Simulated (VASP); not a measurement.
# Fe (Fm-3m) in VASP: single point with PBE

Aim: the single point of Fe with PBE.

Program: VASP 6.6.1. These are calculated values, not measurements. Logs are shortened: lines on timing, memory, paths and dates and some standing lists are left out, and cuts for length are marked.

### 1 The cell of the first run

Symmetry: Fm-3m, No. 225, cubic system. Conventional cell: a = 3.451 Å, b = 3.451 Å, c = 3.451 Å, α = 90.00°, β = 90.00°, γ = 90.00°. Fe (site symmetry m-3m) has 12 Fe at 2.44 Å within 3.2 Å.

### 2 Single point, PBE

Input file INCAR:

```
SYSTEM = Fe
PREC     = Accurate       ! precision mode
ENCUT    = 520            ! plane-wave cutoff, eV
EDIFF    = 1E-6           ! SCF threshold, eV
ISMEAR   = -1             ! smearing method
SIGMA    = 0.13605693000000002 ! smearing width, eV
LREAL    = .False.        ! projectors in reciprocal space
LASPH    = .True.         ! aspherical terms in the spheres
NELM     = 100            ! most SCF steps
ALGO     = Normal         ! electronic algorithm
ISIF     = 2              ! what is computed and relaxed
LWAVE    = .False.        ! write WAVECAR
LCHARG   = .False.        ! write CHGCAR
GGA      = PE             ! functional
NBANDS   = 10             ! bands
```

Input file KPOINTS:

```
Automatic mesh
0
Gamma
  16 16 16
  0 0 0
```

Input file POSCAR:

```
Fe
1.0
    0.0000000000      1.7257330778      1.7257330778
    1.7257330778      0.0000000000      1.7257330778
    1.7257330778      1.7257330778      0.0000000000
Fe
1
Direct
    0.0000000000      0.0000000000      0.0000000000
```

Potentials or basis: VASP PAW PBE potentials, release 64 (Fe).

Launch:

```sh
> cat potpaw_PBE.64/Fe/POTCAR > POTCAR
> mpirun -np 1 vasp_std > vasp.out
```

OUTCAR:

```text
SYSTEM = Fe
   PREC = Accurate
   ENCUT = 520
   EDIFF = 1E-6
   ISMEAR = -1
   LREAL = .False.
   LASPH = .True.
   NELM = 100
   ISIF = 2
   GGA = PE

 ion  position               nearest neighbor table
   1  0.000  0.000  0.000-

  LATTYP: Found a face centered cubic cell.
 ALAT       =     3.4514661556

  Lattice vectors:

 A1 = (   0.0000000000,   1.7257330778,   1.7257330778)
 A2 = (   1.7257330778,   0.0000000000,   1.7257330778)
 A3 = (   1.7257330778,   1.7257330778,   0.0000000000)

Analysis of symmetry for initial positions (statically):
=====================================================================
 Subroutine PRICEL returns:
 Original cell was already a primitive cell.

 Routine SETGRP: Setting up the symmetry group for a
 face centered cubic supercell.

 Subroutine GETGRP returns: Found 48 space group operations
 (whereof 48 operations were pure point group operations)
 out of a pool of 48 trial point group operations.

The static configuration has the point symmetry O_h .

Analysis of symmetry for dynamics (positions and initial velocities):
=====================================================================
 Subroutine PRICEL returns:
 Original cell was already a primitive cell.

 Routine SETGRP: Setting up the symmetry group for a
 face centered cubic supercell.

 Subroutine GETGRP returns: Found 48 space group operations
 (whereof 48 operations were pure point group operations)
 out of a pool of 48 trial point group operations.

The dynamic configuration has the point symmetry O_h .

 Subroutine INISYM returns: Found 48 space group operations
 (whereof 48 operations are pure point group operations),
 and found     1 'primitive' translations

----------------------------------------------------------------------------------------

                                     Primitive cell

  volume of cell :      10.2790

  direct lattice vectors                    reciprocal lattice vectors
     0.000000000  1.725733078  1.725733078    -0.289731944  0.289731944  0.289731944
     1.725733078  0.000000000  1.725733078     0.289731944 -0.289731944  0.289731944
     1.725733078  1.725733078  0.000000000     0.289731944  0.289731944 -0.289731944

  length of vectors
     2.440555124  2.440555124  2.440555124     0.501830448  0.501830448  0.501830448

  position of ions in fractional coordinates (direct lattice)
     0.000000000  0.000000000  0.000000000

  ion indices of the primitive-cell ions
   primitive index   ion index
                 1           1

----------------------------------------------------------------------------------------

 KPOINTS: Automatic mesh

Automatic generation of k-mesh.
 Grid dimensions read from file:
 generate k-points for:   16   16   16

 Generating k-lattice:

  Cartesian coordinates                     Fractional coordinates (reciprocal lattice)
    -0.018108247  0.018108247  0.018108247     0.062500000  0.000000000  0.000000000
     0.018108247 -0.018108247  0.018108247     0.000000000  0.062500000  0.000000000
     0.018108247  0.018108247 -0.018108247     0.000000000  0.000000000  0.062500000

  Length of vectors
     0.031364403  0.031364403  0.031364403

  Shift w.r.t. Gamma in fractional coordinates (k-lattice)
     0.000000000  0.000000000  0.000000000

 Subroutine IBZKPT returns following result:
 ===========================================

 Found    145 irreducible k-points:

 Following reciprocal coordinates:
            Coordinates               Weight
  0.000000  0.000000  0.000000      1.000000
  0.062500  0.000000  0.000000      8.000000
  0.125000  0.000000  0.000000      8.000000
  0.187500  0.000000  0.000000      8.000000
  0.250000  0.000000  0.000000      8.000000
  0.312500  0.000000  0.000000      8.000000
[... 16 lines left out ...]
 -0.125000  0.062500  0.000000     24.000000
 -0.062500  0.062500  0.000000     12.000000
 [... further k-points ...]
   k-points           NKPTS =    145   k-points in BZ     NKDIM =    145   number of bands    NBANDS=     10
   number of dos      NEDOS =    301   number of ions     NIONS =      1
   total plane-waves  NPLWV =   5832
   dimension x,y,z NGX =    18 NGY =   18 NGZ =   18
   dimension x,y,z NGXF=    36 NGYF=   36 NGZF=   36
   ions per type =               1
   NGX,Y,Z   is equivalent  to a cutoff of  12.26, 12.26, 12.26 a.u.
   NGXF,Y,Z  is equivalent  to a cutoff of  24.52, 24.52, 24.52 a.u.
 SYSTEM =  Fe
   PREC   = accura    normal or accurate (medium, high low for compatibility)
   ISTART =      0    job   : 0-new  1-cont  2-samecut
   ICHARG =      2    charge: 1-file 2-atom 10-const
   ISPIN  =      1    spin polarized calculation?
   LNONCOLLINEAR =      F non collinear calculations
   LSORBIT =      F    spin-orbit coupling
   LASPH  =      T    aspherical Exc in radial PAW
   ENCUT  =  520.0 eV  38.22 Ry    6.18 a.u.   4.54  4.54  4.54*2*pi/ulx,y,z
   NELM   =    100;   NELMIN=  2; NELMDL= -5     # of ELM steps
   EDIFF  = 0.1E-05   stopping-criterion for ELM
   LREAL  =      F    real-space projection
   EDIFFG = 0.1E-04   stopping-criterion for IOM
   NSW    =      0    number of steps for IOM
   IBRION =     -1    ionic relax: 0-MD 1-quasi-New 2-CG
   NFREE  =      0    steps in history (QN), initial steepest desc. (CG)
   ISIF   =      2    stress and relaxation
   ISYM   =      2    0-nonsym 1-usesym 2-fastsym
   POTIM  = 0.5000    time-step for ionic-motion
   TEBEG  =    0.0;   TEEND  =   0.0 temperature during run
   PSTRESS=    0.0 pullay stress
   NELECT =       8.0000    total number of electrons
   NUPDOWN=      -1.0000    fix difference up-down
   EMIN   =  10.00;   EMAX   =-10.00  energy-range for DOS
   EFERMI =   0.00;   METHOD = LEGACY
   ISMEAR =    -1;   SIGMA  =   0.14  broadening in eV -4-tet -1-fermi 0-gaus
   EFERMI_NEDOS =   21; number of points for ismear=-14 and -15
   IALGO  =     38    algorithm
   IMIX   =      4    mixing-type and parameters
     AMIX     =   0.40;   BMIX     =  1.00
     AMIX_MAG =   1.60;   BMIX_MAG =  1.00
  volume/ion in A,a.u.               =      10.28        69.37
  Fermi-wavevector in a.u.,A,eV,Ry     =   1.505871  2.845684 30.853231  2.267649
  Thomas-Fermi vector in A             =   2.616663
   LORBIT       =      0    0 simple, 1 ext, 2 COOP (PROOUT), +10 PAW based schemes
   GGA     = PE    functional components
   LHFCALC =     F    Hartree Fock is set to
   AEXX    =    0.0000 exact exchange contribution
   IVDW    =     0    specifies the selected vdW correction
   LEPSILON=     F    determine dielectric tensor
   LRPA    =     F    only Hartree local field effects (RPA)
 non-spin polarized calculation
  energy-cutoff  :      520.00
  volume of cell :       10.28
 maximum number of plane-waves:       291
   NGX =  9   NGY =  9   NGZ =  9

 number of electron       8.0000007 magnetization

 Free energy of the ion-electron system (eV)
  ---------------------------------------------------
  ext. energy  EPLUGINS =         0.00000000
  ---------------------------------------------------
  free energy    TOTEN  =        -8.12864303 eV

  energy without entropy =       -8.02157895  energy(sigma->0) =       -8.07511099

 E-fermi :   6.7685     XC(G=0): -13.7411

 val. band max:        6.7637960250   @ k =  -0.1250   0.0625   0.0000
 cond. band min:       6.7778723432   @ k =  -0.3750   0.4375   0.1875
 fundamental gap:      0.0140763182
 Fermi energy:         6.7684501695

 k-point     1 :       0.0000    0.0000    0.0000
  band No.  band energies     occupation
      1      -2.0556      2.00000
      2       5.1444      1.99999
      3       5.1444      1.99999
      4       5.1444      1.99999
      5       6.6866      1.29194
      6       6.6866      1.29194
      7      30.0430      0.00000
      8      35.5176      0.00000
      9      35.5176      0.00000
     10      35.5176      0.00000

 k-point     2 :       0.0625    0.0000    0.0000
  band No.  band energies     occupation
      1      -1.8895      2.00000
      2       5.0824      1.99999
      3       5.1926      1.99998
      4       5.1926      1.99998
      5       6.6633      1.36822
      6       6.6633      1.36822
      7      29.8620      0.00000
      8      33.6857      0.00000
      9      35.3311      0.00000
     10      35.3311      0.00000

 k-point     3 :       0.1250    0.0000    0.0000
  band No.  band energies     occupation
      1      -1.4048      2.00000
      2       4.9196      2.00000
      3       5.3118      1.99996
      4       5.3118      1.99996
      5       6.6198      1.49783
      6       6.6198      1.49783
      7      28.6341      0.00000
      8      31.7694      0.00000
      9      34.9387      0.00000
     10      34.9387      0.00000

 k-point     4 :       0.1875    0.0000    0.0000
  band No.  band energies     occupation
      1      -0.6482      2.00000
      2       4.7254      2.00000
      3       5.4188      1.99990
      4       5.4188      1.99990
      5       6.6393      1.44181
      6       6.6393      1.44181
      7      26.0091      0.00000
      8      31.0456      0.00000
      9      34.5439      0.00000
     10      34.5439      0.00000
[... 222 lines left out ...]
 k-point    22 :      -0.1875    0.0625    0.0000
  band No.  band energies     occupation
      1      -0.2191      2.00000
      2       4.5963      2.00000
      3       5.4343      1.99989
      4       5.5092      1.99981
      5       6.4452      1.82998
      6       6.9256      0.47924
      7      25.1380      0.00000
      8      29.6971      0.00000
      9      33.7117      0.00000
     10      36.2651      0.00000

 k-point    23 :      -0.1250    0.0625    0.0000
  band No.  band energies     occupation
      1      -1.0401      2.00000
      2       4.7824      2.00000
      3       5.3993      1.99991
      4       5.4046      1.99991
      5       6.4448      1.83034
      6       6.7638      1.01710
      7      27.9203      0.00000
      8      30.3874      0.00000
      9      34.0230      0.00000
     10      36.3173      0.00000

 k-point    24 :      -0.0625    0.0625    0.0000
  band No.  band energies     occupation
      1      -1.6172      2.00000
      2       4.9714      2.00000
      3       5.2624      1.99997
      4       5.2862      1.99996
      5       6.5564      1.65225
      6       6.7063      1.22449
      7      29.4907      0.00000
      8      32.0888      0.00000
      9      34.2463      0.00000
     10      36.0698      0.00000

 [... further k-points ...]
[... 5 lines left out ...]
  --------------------------------------------------------------------------------------
  -------------------------------------------------------------------------------------
  Total       -0.0046446     -0.0046446     -0.0046446     -0.0000000      0.0000000      0.0000000
  in kB       -0.7239549     -0.7239549     -0.7239549     -0.0000000      0.0000000      0.0000000
  external PRESSURE =      -0.7239549 kB  Pullay stress =       0.0000000 kB

 VOLUME and BASIS-vectors are now :
 -----------------------------------------------------------------------------
  energy-cutoff  :      520.00
  volume of cell :       10.28
      direct lattice vectors                 reciprocal lattice vectors
     0.000000000  1.725733078  1.725733078    -0.289731944  0.289731944  0.289731944
     1.725733078  0.000000000  1.725733078     0.289731944 -0.289731944  0.289731944
     1.725733078  1.725733078  0.000000000     0.289731944  0.289731944 -0.289731944

 POSITION                                       TOTAL-FORCE (eV/Angst)
 -----------------------------------------------------------------------------------
      0.00000      0.00000      0.00000        -0.000000     -0.000000     -0.000000
 -----------------------------------------------------------------------------------
    total drift:                                0.000000     -0.000000      0.000000

  FREE ENERGIE OF THE ION-ELECTRON SYSTEM (eV)
  ---------------------------------------------------
  free  energy   TOTEN  =        -8.1286430310 eV

  energy  without entropy=       -8.0215789454  energy(sigma->0) =       -8.07511099
```

Run time: 22 s. Hardware: 1 thread of AMD EPYC 7R13, shared host; peak memory 0.1 GiB.

Results:

* Free energy: -8.1286 eV
* Pressure: -0.1 GPa
* Band gap on the k mesh: zero (band 4 reaches 8.02 eV, above the bottom of band 5 at 5.95 eV)

Caveat: the run has no spin polarisation. Spin polarisation is off, so any magnetic state and its effect on volume and gap are missing.
